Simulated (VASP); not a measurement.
# Sb (P6_3/mmc) in VASP: relaxation of cell and atoms with PBEsol

Aim: the relaxation of cell and atoms of Sb with PBEsol.

All numbers are computed with VASP 6.6.1; they aren't measurements. Logs are shortened: lines on timing, memory, paths and dates and some standing lists are left out, and cuts for length are marked.

### Step 1. The cell of the first run

The structure is hexagonal, space group P6_3/mmc (No. 194). The conventional cell has a = 5.168 Å, b = 5.168 Å, c = 6.233 Å, α = 90.00°, β = 90.00°, γ = 120.00°. Within 3.9 Å of Sb (site symmetry 3m) lie 5 Sb at 2.99 to 3.22 Å.

### Step 2. Relaxation of cell and atoms, PBEsol

File INCAR:

```
SYSTEM = Sb
  ALGO = Normal
  EDIFF = 1E-6
  EDIFFG = -0.01
  ENCUT = 600
  GGA = PS
  IBRION = 2
  ISIF = 3
  ISMEAR = 0
  LASPH = .True.
  LCHARG = .False.
  LREAL = .False.
  LWAVE = .False.
  NELM = 80
  NSW = 100
  PREC = Accurate
  SIGMA = 0.1
```

File KPOINTS:

```
k-points
0
Gamma
  12 12 8
  0 0 0
```

File POSCAR:

```
Sb
1.0
    5.1680283926      0.0000000000      0.0000000000
   -2.5840141963      4.4756438755      0.0000000000
    0.0000000000      0.0000000000      6.2331208121
Sb
4
Direct
    0.3333333333      0.6666666667      0.4914010741
    0.6666666667      0.3333333333      0.9914010741
    0.6666666667      0.3333333333      0.5085989259
    0.3333333333      0.6666666667      0.0085989259
```

Potentials or basis: VASP PAW PBE potentials, release 64 (Sb).

The run is started by

```sh
> cat potpaw_PBE.64/Sb/POTCAR > POTCAR
> mpirun -np 1 vasp_std > vasp.out
```

OUTCAR:

```text
SYSTEM = Sb
   EDIFF = 1E-6
   EDIFFG = -0.01
   ENCUT = 600
   GGA = PS
   IBRION = 2
   ISIF = 3
   ISMEAR = 0
   LASPH = .True.
   LREAL = .False.
   NELM = 80
   NSW = 100
   PREC = Accurate

 ion  position               nearest neighbor table
   1  0.333  0.667  0.491-   3 2.99   3 2.99   3 2.99   4 3.01   4 3.22
   2  0.667  0.333  0.991-   4 2.99   4 2.99   4 2.99   3 3.01   3 3.22
   3  0.667  0.333  0.509-   1 2.99   1 2.99   1 2.99   2 3.01   2 3.22
   4  0.333  0.667  0.009-   2 2.99   2 2.99   2 2.99   1 3.01   1 3.22

  LATTYP: Found a hexagonal cell.
 ALAT       =     5.1680283926
 C/A-ratio  =     1.2060926022

  Lattice vectors:

 A1 = (   5.1680283926,   0.0000000000,   0.0000000000)
 A2 = (  -2.5840141963,   4.4756438755,   0.0000000000)
 A3 = (   0.0000000000,   0.0000000000,   6.2331208121)

Analysis of symmetry for initial positions (statically):
=====================================================================
 Subroutine PRICEL returns:
 Original cell was already a primitive cell.

 Routine SETGRP: Setting up the symmetry group for a
 hexagonal supercell.

 Subroutine GETGRP returns: Found 24 space group operations
 (whereof 12 operations were pure point group operations)
 out of a pool of 24 trial point group operations.

The static configuration has the point symmetry D_3d.
 The point group associated with its full space group is D_6h.

Analysis of symmetry for dynamics (positions and initial velocities):
=====================================================================
 Subroutine PRICEL returns:
 Original cell was already a primitive cell.

 Routine SETGRP: Setting up the symmetry group for a
 hexagonal supercell.

 Subroutine GETGRP returns: Found 24 space group operations
 (whereof 12 operations were pure point group operations)
 out of a pool of 24 trial point group operations.

The dynamic configuration has the point symmetry D_3d.
 The point group associated with its full space group is D_6h.

 Subroutine INISYM returns: Found 24 space group operations
 (whereof 12 operations are pure point group operations),
 and found     1 'primitive' translations

----------------------------------------------------------------------------------------

                                     Primitive cell

  volume of cell :     144.1737

  direct lattice vectors                    reciprocal lattice vectors
     5.168028393  0.000000000  0.000000000     0.193497389  0.111715770  0.000000000
    -2.584014196  4.475643876  0.000000000     0.000000000  0.223431539  0.000000000
     0.000000000  0.000000000  6.233120812     0.000000000  0.000000000  0.160433277

  length of vectors
[... 113 lines left out ...]
   AEXX    =    0.0000 exact exchange contribution
   IVDW    =     0    specifies the selected vdW correction
   LEPSILON=     F    determine dielectric tensor
   LRPA    =     F    only Hartree local field effects (RPA)
 conjugate gradient relaxation of ions
 non-spin polarized calculation
 Gauss-broadening in eV      SIGMA  =   0.10
  energy-cutoff  :      600.00
  volume of cell :      144.17
 maximum number of plane-waves:      4849
 NGX is ok and might be reduce to    42

--------------------------------------- Ionic step        1  -------------------------------------------

 number of electron      20.0000001 magnetization

 Free energy of the ion-electron system (eV)
  ---------------------------------------------------
  ext. energy  EPLUGINS =         0.00000000
  ---------------------------------------------------
  free energy    TOTEN  =       -17.35552601 eV

  energy without entropy =      -17.34389754  energy(sigma->0) =      -17.34971178

------------------------ aborting loop because EDIFF is reached ----------------------------------------

  FORCE on cell =-STRESS in cart. coord.  units (eV):
  Direction    XX          YY          ZZ          XY          YZ          ZX
  --------------------------------------------------------------------------------------
  -------------------------------------------------------------------------------------
  Total        0.1423692      0.1423692     -0.2203665      0.0000000     -0.0000000      0.0000000
  in kB        1.5821243      1.5821243     -2.4488950      0.0000000     -0.0000000      0.0000000
  external PRESSURE =       0.2384512 kB  Pullay stress =       0.0000000 kB
[... 291 lines left out ...]
--------------------------------------- Ionic step        9  -------------------------------------------

 number of electron      20.0000001 magnetization

 Free energy of the ion-electron system (eV)
  ---------------------------------------------------
  ext. energy  EPLUGINS =         0.00000000
  ---------------------------------------------------
  free energy    TOTEN  =       -17.39566352 eV

  energy without entropy =      -17.38728742  energy(sigma->0) =      -17.39147547

 E-fermi :   5.1795     XC(G=0):  -8.5880

 val. band max:        5.1606863130   @ k =   0.0833   0.0000   0.1250
 cond. band min:       5.2059338803   @ k =   0.0000   0.0000   0.2500
 fundamental gap:      0.0452475673
 Fermi energy:         5.1795341710

 k-point     1 :       0.0000    0.0000    0.0000
  band No.  band energies     occupation
      1      -7.1182      2.00000
      2      -4.7492      2.00000
      3      -3.0511      2.00000
      4       0.0951      2.00000
      5       0.1615      2.00000
      6       1.4041      2.00000
      7       1.4041      2.00000
      8       3.1589      2.00000
      9       3.2829      2.00000
     10       3.2829      2.00000
     11       4.9452      1.99908
     12       4.9452      1.99908
     13       7.2074      0.00000
     14       7.2074      0.00000
[... 377 lines left out ...]
      1      -6.4764      2.00000
      2      -4.5334      2.00000
      3      -4.0763      2.00000
      4      -1.9508      2.00000
      5       0.5127      2.00000
      6       0.8868      2.00000
      7       2.2775      2.00000
      8       2.6054      2.00000
      9       2.6304      2.00000
     10       4.3847      2.00000
     11       5.8813      0.00000
     12       6.7032      0.00000
     13       7.8493      0.00000
     14       8.1098      0.00000

 [... further k-points ...]

------------------------ aborting loop because EDIFF is reached ----------------------------------------

  FORCE on cell =-STRESS in cart. coord.  units (eV):
  Direction    XX          YY          ZZ          XY          YZ          ZX
  --------------------------------------------------------------------------------------
  -------------------------------------------------------------------------------------
  Total        0.0015046      0.0015046      0.0130811      0.0000000      0.0000000      0.0000000
  in kB        0.0163294      0.0163294      0.1419735      0.0000000      0.0000000      0.0000000
  external PRESSURE =       0.0582108 kB  Pullay stress =       0.0000000 kB
[... 19 lines left out ...]
  FREE ENERGIE OF THE ION-ELECTRON SYSTEM (eV)
  ---------------------------------------------------
  free  energy   TOTEN  =       -17.3956635156 eV

  energy  without entropy=      -17.3872874174  energy(sigma->0) =      -17.39147547

 reached required accuracy - stopping structural energy minimisation
```

CONTCAR:

```text
Sb
   1.00000000000000
     5.1896611876958847    0.0000000000000000    0.0000000000000000
    -2.5948305938479423    4.4943784256082591   -0.0000000000000000
    -0.0000000000000000   -0.0000000000000000    6.3290521256979844
  Sb
     4
Direct
     0.3333333332999970    0.6666666667000030    0.4780703908126818
     0.6666666667000030    0.3333333332999970    0.9780703908126818
     0.6666666667000030    0.3333333332999970    0.5219296091873182
     0.3333333332999970    0.6666666667000030    0.0219296091873182

  0.00000000E+00  0.00000000E+00  0.00000000E+00
  0.00000000E+00  0.00000000E+00  0.00000000E+00
  0.00000000E+00  0.00000000E+00  0.00000000E+00
  0.00000000E+00  0.00000000E+00  0.00000000E+00
```

It took 5.8 min on 1 thread of AMD EPYC 9R45 (Zen 5), shared host; peak memory 0.4 GiB.

Results:

```
Free energy                           : -17.3957 eV
Relaxed volume                        : 36.91 Å³/atom
Relaxed cell                          : a = 5.190 Å, b = 5.190 Å, c = 6.329 Å, α = 90.00°, β = 90.00°, γ = 120.00°
Space group after relaxing (to 0.1 Å) : P6_3/mmc (No. 194)
Energy gained by relaxing             : 10.0 meV/atom
Ionic steps                           : 9
Pressure after relaxing               : 0.0 GPa
Largest force after relaxing          : 0.008 eV/Å
Band gap on the k mesh                : zero (bands 10 and 11 overlap by 0.52 eV)
```

Forces on the atoms (eV/Å):
```
Sb   0.000  0.000 -0.008
Sb   0.000  0.000 -0.008
Sb   0.000  0.000  0.008
Sb   0.000  0.000  0.008
```

Step by step:
```csv
step,energy change (eV),largest force (eV/Å),pressure (GPa),volume (Å³)
1,0.0000,0.1807,0.02,144.17
2,-0.0067,0.1744,0.05,144.28
3,-0.0125,0.1363,0.14,144.46
4,-0.0163,0.1287,0.13,144.65
5,-0.0260,0.0987,0.12,145.24
6,-0.0372,0.0005,0.18,146.40
7,-0.0380,0.0578,0.23,146.89
8,-0.0401,0.0185,-0.03,147.74
9,-0.0401,0.0083,0.01,147.62
```

Final structure:
```
Sb
1.0
     5.18966    0.00000    0.00000
    -2.59483    4.49438    0.00000
     0.00000    0.00000    6.32905
Sb
4
Direct
  0.33333 0.66667 0.47807
  0.66667 0.33333 0.97807
  0.66667 0.33333 0.52193
  0.33333 0.66667 0.02193
```

Levels at points of the mesh, in eV from the Fermi level:
| k point | band 7 | band 8 | band 9 | band 10 | band 11 | band 12 | band 13 | band 14 |
| --- | --- | --- | --- | --- | --- | --- | --- | --- |
| (0.00, 0.00, 0.00) | -3.78 | -2.02 | -1.90 | -1.90 | -0.23 | -0.23 | 2.03 | 2.03 |
| (0.50, 0.00, 0.00) | -3.59 | -2.64 | -2.57 | -0.52 | 1.60 | 2.05 | 3.62 | 4.02 |
| (0.00, 0.00, 0.50) | -3.02 | -3.02 | -2.04 | -2.04 | 0.67 | 0.67 | 0.67 | 0.67 |
| (0.50, 0.00, 0.50) | -2.27 | -2.27 | -1.20 | -1.20 | 0.36 | 0.36 | 2.60 | 2.60 |

Caveat: the PAW data sets were made with another functional, which shifts forces and pressure a little; spin-orbit coupling is left out, which moves the levels of the heavy elements.

The gap in the log of VASP goes by the Fermi energy; the results here count the filled bands.